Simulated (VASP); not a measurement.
# Ga2Sb (P6/mmm) in VASP: further runs

The runs below take Ga2Sb through single point, relaxation of cell and atoms, with PBE.

Everything below comes from runs of VASP 6.6.1. Logs are shortened: lines on timing, memory, paths and dates and some standing lists are left out, and cuts for length are marked.

### 1 The cell of the first run

Symmetry: P6/mmm, No. 191, hexagonal system. Conventional cell: a = 4.878 Å, b = 4.878 Å, c = 3.295 Å, α = 90.00°, β = 90.00°, γ = 120.00°. Sb (site symmetry 6/mmm) has 12 Ga at 3.26 Å and 2 Sb at 3.29 Å within 4.3 Å. Within 3.7 Å of Ga (site symmetry -6m2) lie 5 Ga at 2.82 to 3.29 Å and 6 Sb at 3.26 Å.

### 2 Single point, PBE

File INCAR:

```
SYSTEM = Ga2Sb
  PREC = Accurate
  ENCUT = 520
  EDIFF = 1E-6
  ISMEAR = 0
  SIGMA = 0.1
  LREAL = .False.
  LASPH = .True.
  NELM = 80
  ALGO = Fast
  ISIF = 2
  LWAVE = .False.
  LCHARG = .False.
  GGA = PE
  NBANDS = 22
```

File KPOINTS:

```
regular mesh
0
Gamma
  12 12 10
  0 0 0
```

File POSCAR:

```
Ga2Sb
1.0
    4.8781417219      0.0000000000      0.0000000000
   -2.4390708609      4.2245946544      0.0000000000
    0.0000000000      0.0000000000      3.2948002038
Sb Ga
1 2
Direct
    0.0000000000      0.0000000000      0.0000000000
    0.3333333333      0.6666666667      0.5000000000
    0.6666666667      0.3333333333      0.5000000000
```

Potentials or basis: VASP PAW PBE potentials, release 64 (Sb, Ga_d).

Command:

```bash
$ cat potpaw_PBE.64/Sb/POTCAR potpaw_PBE.64/Ga_d/POTCAR > POTCAR
$ mpirun -np 1 vasp_std > vasp.out
```

OUTCAR:

```text
SYSTEM = Ga2Sb
   PREC = Accurate
   ENCUT = 520
   EDIFF = 1E-6
   ISMEAR = 0
   LREAL = .False.
   LASPH = .True.
   NELM = 80
   ISIF = 2
   GGA = PE

 ion  position               nearest neighbor table
   1  0.000  0.000  0.000-   2 3.26   3 3.26   2 3.26   3 3.26   2 3.26   2 3.26   3 3.26   3 3.26
                             3 3.26   3 3.26   2 3.26   2 3.26
   2  0.333  0.667  0.500-   3 2.82   3 2.82   3 2.82   1 3.26   1 3.26   1 3.26   1 3.26   1 3.26
                             1 3.26
   3  0.667  0.333  0.500-   2 2.82   2 2.82   2 2.82   1 3.26   1 3.26   1 3.26   1 3.26   1 3.26
                             1 3.26

  LATTYP: Found a hexagonal cell.
 ALAT       =     4.8781417219
 C/A-ratio  =     0.6754211730

  Lattice vectors:

 A1 = (   4.8781417219,   0.0000000000,   0.0000000000)
 A2 = (  -2.4390708609,   4.2245946544,   0.0000000000)
 A3 = (   0.0000000000,   0.0000000000,   3.2948002038)

Analysis of symmetry for initial positions (statically):
=====================================================================
 Subroutine PRICEL returns:
 Original cell was already a primitive cell.

 Routine SETGRP: Setting up the symmetry group for a
 hexagonal supercell.

 Subroutine GETGRP returns: Found 24 space group operations
 (whereof 24 operations were pure point group operations)
 out of a pool of 24 trial point group operations.

The static configuration has the point symmetry D_6h.

Analysis of symmetry for dynamics (positions and initial velocities):
=====================================================================
 Subroutine PRICEL returns:
 Original cell was already a primitive cell.

 Routine SETGRP: Setting up the symmetry group for a
 hexagonal supercell.

 Subroutine GETGRP returns: Found 24 space group operations
 (whereof 24 operations were pure point group operations)
 out of a pool of 24 trial point group operations.

The dynamic configuration has the point symmetry D_6h.

 Subroutine INISYM returns: Found 24 space group operations
 (whereof 24 operations are pure point group operations),
 and found     1 'primitive' translations

----------------------------------------------------------------------------------------

                                     Primitive cell

  volume of cell :      67.8998

  direct lattice vectors                    reciprocal lattice vectors
     4.878141722  0.000000000  0.000000000     0.204996094  0.118354550  0.000000000
    -2.439070861  4.224594654  0.000000000     0.000000000  0.236709100  0.000000000
     0.000000000  0.000000000  3.294800204     0.000000000  0.000000000  0.303508540

  length of vectors
     4.878141722  4.878141722  3.294800204     0.236709100  0.236709100  0.303508540

  position of ions in fractional coordinates (direct lattice)
     0.000000000  0.000000000  0.000000000
     0.333333333  0.666666667  0.500000000
     0.666666667  0.333333333  0.500000000

  ion indices of the primitive-cell ions
   primitive index   ion index
                 1           1
                 2           2
                 3           3

----------------------------------------------------------------------------------------

 KPOINTS: regular mesh

Automatic generation of k-mesh.
 Grid dimensions read from file:
 generate k-points for:   12   12   10

 Generating k-lattice:

  Cartesian coordinates                     Fractional coordinates (reciprocal lattice)
     0.017083008  0.009862879  0.000000000     0.083333333 -0.000000000  0.000000000
     0.000000000  0.019725758  0.000000000     0.000000000  0.083333333  0.000000000
     0.000000000  0.000000000  0.030350854     0.000000000  0.000000000  0.100000000

  Length of vectors
     0.019725758  0.019725758  0.030350854

  Shift w.r.t. Gamma in fractional coordinates (k-lattice)
     0.000000000  0.000000000  0.000000000

 Subroutine IBZKPT returns following result:
 ===========================================

 Found    114 irreducible k-points:

 Following reciprocal coordinates:
            Coordinates               Weight
  0.000000  0.000000  0.000000      1.000000
  0.083333  0.000000  0.000000      6.000000
  0.166667  0.000000  0.000000      6.000000
  0.250000  0.000000  0.000000      6.000000
  0.333333  0.000000  0.000000      6.000000
  0.416667 -0.000000  0.000000      6.000000
[... 16 lines left out ...]
  0.250000  0.000000  0.100000     12.000000
  0.333333  0.000000  0.100000     12.000000
 [... further k-points ...]
   k-points           NKPTS =    114   k-points in BZ     NKDIM =    114   number of bands    NBANDS=     22
   number of dos      NEDOS =    301   number of ions     NIONS =      3
   total plane-waves  NPLWV =  36288
   dimension x,y,z NGX =    36 NGY =   36 NGZ =   28
   dimension x,y,z NGXF=    72 NGYF=   72 NGZF=   56
   ions per type =               1   2
   NGX,Y,Z   is equivalent  to a cutoff of  12.27, 12.27, 14.13 a.u.
   NGXF,Y,Z  is equivalent  to a cutoff of  24.54, 24.54, 28.26 a.u.
 SYSTEM =  Ga2Sb
   PREC   = accura    normal or accurate (medium, high low for compatibility)
   ISTART =      0    job   : 0-new  1-cont  2-samecut
   ICHARG =      2    charge: 1-file 2-atom 10-const
   ISPIN  =      1    spin polarized calculation?
   LNONCOLLINEAR =      F non collinear calculations
   LSORBIT =      F    spin-orbit coupling
   LASPH  =      T    aspherical Exc in radial PAW
   ENCUT  =  520.0 eV  38.22 Ry    6.18 a.u.   9.07  9.07  6.13*2*pi/ulx,y,z
   NELM   =     80;   NELMIN=  2; NELMDL= -5     # of ELM steps
   EDIFF  = 0.1E-05   stopping-criterion for ELM
   LREAL  =      F    real-space projection
   EDIFFG = 0.1E-04   stopping-criterion for IOM
   NSW    =      0    number of steps for IOM
   IBRION =     -1    ionic relax: 0-MD 1-quasi-New 2-CG
   NFREE  =      0    steps in history (QN), initial steepest desc. (CG)
   ISIF   =      2    stress and relaxation
   ISYM   =      2    0-nonsym 1-usesym 2-fastsym
   POTIM  = 0.5000    time-step for ionic-motion
   TEBEG  =    0.0;   TEEND  =   0.0 temperature during run
   PSTRESS=    0.0 pullay stress
   NELECT =      31.0000    total number of electrons
   NUPDOWN=      -1.0000    fix difference up-down
   EMIN   =  10.00;   EMAX   =-10.00  energy-range for DOS
   EFERMI =   0.00;   METHOD = LEGACY
   ISMEAR =     0;   SIGMA  =   0.10  broadening in eV -4-tet -1-fermi 0-gaus
   EFERMI_NEDOS =   21; number of points for ismear=-14 and -15
   IALGO  =     68    algorithm
   IMIX   =      4    mixing-type and parameters
     AMIX     =   0.40;   BMIX     =  1.00
     AMIX_MAG =   1.60;   BMIX_MAG =  1.00
  volume/ion in A,a.u.               =      22.63       152.74
  Fermi-wavevector in a.u.,A,eV,Ry     =   1.260586  2.382163 21.620713  1.589078
  Thomas-Fermi vector in A             =   2.394088
   LORBIT       =      0    0 simple, 1 ext, 2 COOP (PROOUT), +10 PAW based schemes
   GGA     = PE    functional components
   LHFCALC =     F    Hartree Fock is set to
   AEXX    =    0.0000 exact exchange contribution
   IVDW    =     0    specifies the selected vdW correction
   LEPSILON=     F    determine dielectric tensor
   LRPA    =     F    only Hartree local field effects (RPA)
 non-spin polarized calculation
 RMM-DIIS sequential band-by-band and
 Gauss-broadening in eV      SIGMA  =   0.10
  energy-cutoff  :      520.00
  volume of cell :       67.90
 maximum number of plane-waves:      1848
   NGX = 19   NGY = 19   NGZ = 13

 number of electron      30.9999984 magnetization

 Free energy of the ion-electron system (eV)
  ---------------------------------------------------
  ext. energy  EPLUGINS =         0.00000000
  ---------------------------------------------------
  free energy    TOTEN  =        -9.62703491 eV

  energy without entropy =       -9.62133798  energy(sigma->0) =       -9.62418644

 E-fermi :   6.3031     XC(G=0): -10.4466

 val. band max:        6.2895775226   @ k =   0.3333   0.0833   0.5000
 cond. band min:       6.3060378795   @ k =   0.0833   0.0833   0.4000
 fundamental gap:      0.0164603569
 Fermi energy:         6.3031134305

 k-point     1 :       0.0000    0.0000    0.0000
  band No.  band energies     occupation
      1      -8.7269      2.00000
      2      -8.6408      2.00000
      3      -8.6408      2.00000
      4      -8.6110      2.00000
      5      -8.6110      2.00000
      6      -8.5844      2.00000
[... 14 lines left out ...]
     21      15.5483      0.00000
     22      15.8487      0.00000

 k-point     2 :       0.0833    0.0000    0.0000
  band No.  band energies     occupation
      1      -8.7258      2.00000
      2      -8.6501      2.00000
      3      -8.6498      2.00000
      4      -8.6116      2.00000
      5      -8.6100      2.00000
      6      -8.5835      2.00000
[... 14 lines left out ...]
     21      15.2824      0.00000
     22      15.4623      0.00000

 k-point     3 :       0.1667    0.0000    0.0000
  band No.  band energies     occupation
      1      -8.7232      2.00000
      2      -8.6689      2.00000
      3      -8.6674      2.00000
      4      -8.6133      2.00000
      5      -8.6074      2.00000
      6      -8.5852      2.00000
[... 14 lines left out ...]
     21      14.5131      0.00000
     22      14.9154      0.00000
[... 476 lines left out ...]
 k-point    23 :       0.2500    0.0000    0.1000
  band No.  band energies     occupation
      1      -8.7151      2.00000
      2      -8.6839      2.00000
      3      -8.6835      2.00000
      4      -8.6208      2.00000
      5      -8.6090      2.00000
      6      -8.5803      2.00000
[... 14 lines left out ...]
     21      13.6857      0.00000
     22      13.7280      0.00000

 k-point    24 :       0.3333    0.0000    0.1000
  band No.  band energies     occupation
      1      -8.7207      2.00000
      2      -8.6975      2.00000
      3      -8.6906      2.00000
      4      -8.6231      2.00000
      5      -8.6051      2.00000
      6      -8.5842      2.00000
[... 14 lines left out ...]
     21      12.8472      0.00000
     22      12.9774      0.00000

 [... further k-points ...]

------------------------ aborting loop because EDIFF is reached ----------------------------------------

  FORCE on cell =-STRESS in cart. coord.  units (eV):
  Direction    XX          YY          ZZ          XY          YZ          ZX
  --------------------------------------------------------------------------------------
  -------------------------------------------------------------------------------------
  Total        0.0142839      0.0142839     -0.0125940      0.0000000      0.0000000     -0.0000000
  in kB        0.3370453      0.3370453     -0.2971708      0.0000000      0.0000000     -0.0000000
  external PRESSURE =       0.1256399 kB  Pullay stress =       0.0000000 kB

 VOLUME and BASIS-vectors are now :
 -----------------------------------------------------------------------------
  energy-cutoff  :      520.00
  volume of cell :       67.90
      direct lattice vectors                 reciprocal lattice vectors
     4.878141722  0.000000000  0.000000000     0.204996094  0.118354550  0.000000000
    -2.439070861  4.224594654  0.000000000     0.000000000  0.236709100  0.000000000
     0.000000000  0.000000000  3.294800204     0.000000000  0.000000000  0.303508540

 POSITION                                       TOTAL-FORCE (eV/Angst)
 -----------------------------------------------------------------------------------
      0.00000      0.00000      0.00000        -0.000000      0.000000      0.000000
     -0.00000      2.81640      1.64740        -0.000000      0.000000      0.000000
      2.43907      1.40820      1.64740         0.000000      0.000000      0.000000
 -----------------------------------------------------------------------------------
    total drift:                                0.000000      0.000000     -0.000000

  FREE ENERGIE OF THE ION-ELECTRON SYSTEM (eV)
  ---------------------------------------------------
  free  energy   TOTEN  =        -9.6270349068 eV

  energy  without entropy=       -9.6213379807  energy(sigma->0) =       -9.62418644
```

Wall time 55 s (1 thread of Intel Xeon 6975P-C (Granite Rapids), shared host); peak memory 0.29 GiB.

What came out:

* Free energy: -9.6270 eV
* Pressure: 0.0 GPa
* Band gap on the k mesh: zero (an odd number of electrons rules out a gap without spin polarisation)

Caveat: spin-orbit coupling is left out, which moves the levels of the heavy elements.

### 3 Relaxation of cell and atoms, PBE

This run uses another cell than the first one, of 22.73 Å³/atom.

File INCAR:

```
SYSTEM = Ga2Sb
ALGO = Fast
EDIFF = 1E-7
EDIFFG = -0.01
ENCUT = 600
GGA = PE
IBRION = 2
ISIF = 3
ISMEAR = 0
LASPH = .TRUE.
LCHARG = .FALSE.
LREAL = .FALSE.
LWAVE = .FALSE.
NELM = 60
NSW = 80
PREC = Accurate
SIGMA = 0.1
```

File KPOINTS:

```
k-points
0
G
  12 12 10
  0 0 0
```

File POSCAR:

```
Ga2Sb
1.0
    4.4001889878      0.0000000000      0.0000000000
   -2.2000944939      3.8106754449      0.0000000000
    0.0000000000      0.0000000000      4.0676142228
Sb Ga
1 2
Direct
    0.0000000000      0.0000000000      0.0000000000
    0.3333333333      0.6666666667      0.5000000000
    0.6666666667      0.3333333333      0.5000000000
```

Potentials or basis: VASP PAW PBE potentials, release 64 (Sb, Ga_d).

Command:

```bash
$ cat potpaw_PBE.64/Sb/POTCAR potpaw_PBE.64/Ga_d/POTCAR > POTCAR
$ mpirun -np 1 vasp_std > vasp.out
```

It took 15 min on 1 thread of Intel Xeon 6975P-C (Granite Rapids), shared host; peak memory 0.35 GiB.

It converged, with:

```yaml
Free_energy: -9.6267 eV
Relaxed_volume: 22.62 Å³/atom
Relaxed_cell: a = 4.877 Å, b = 4.877 Å, c = 3.294 Å, α = 90.00°, β = 90.00°, γ = 120.00°
Space_group_after_relaxing_to_0.1_Å: P6/mmm (No. 191)
Energy_gained_by_relaxing: 58.6 meV/atom
Ionic_steps: 16
Pressure_after_relaxing: 0.0 GPa
Band_gap_on_the_k_mesh: zero (an odd number of electrons rules out a gap without spin polarisation)
```

The path:
```
step  energy change (eV)  largest force (eV/Å)  pressure (GPa)  volume (Å³)
   1              0.0000                0.0000            0.85        68.20
   2             -0.0230                0.0000           -0.09        69.40
   3             -0.0414                0.0000           -1.77        72.01
   4             -0.0545                0.0000           -1.57        71.49
   5             -0.0642                0.0000           -1.29        70.89
   6             -0.0860                0.0000           -0.55        69.61
   7             -0.1554                0.0000            0.95        66.73
   8              0.1945                0.0000            9.75        59.65
   9             -0.1639                0.0000            1.69        65.60
  10             -0.1654                0.0000            1.51        65.88
  11             -0.1533                0.0000            1.05        66.60
  12             -0.1684                0.0000            1.31        66.09
  13             -0.1750                0.0000            0.41        67.30
  14             -0.1757                0.0000            0.02        67.88
  15             -0.1757                0.0000            0.08        67.85
  16             -0.1757                0.0000            0.04        67.87
```

Final structure:
```xyz
3
Lattice="4.8774 0.0000 0.0000 -2.4387 4.2240 0.0000 0.0000 0.0000 3.2945" Properties=species:S:1:pos:R:3 pbc="T T T"
Sb    0.0000    0.0000    0.0000
Ga    0.0000    2.8160    1.6472
Ga    2.4387    1.4080    1.6472
```

Levels at points of the mesh, in eV from the Fermi level:
| k point | band 14 | band 15 | band 16 | band 17 | band 18 | band 19 |
| --- | --- | --- | --- | --- | --- | --- |
| (0.00, 0.00, 0.00) | -2.50 | -2.50 | -1.23 | -1.23 | 1.79 | 5.59 |
| (0.50, 0.00, 0.00) | -4.20 | 2.25 | 3.14 | 3.18 | 3.77 | 5.08 |
| (0.00, 0.00, 0.50) | -0.38 | -0.19 | 0.02 | 0.02 | 0.63 | 0.63 |
| (0.50, 0.00, 0.50) | -3.88 | -2.02 | -0.76 | -0.58 | -0.17 | 5.24 |

Caveat: a cell axis changed by over 15 % at a fixed basis, so the end point is rough; spin-orbit coupling is left out, which moves the levels of the heavy elements.
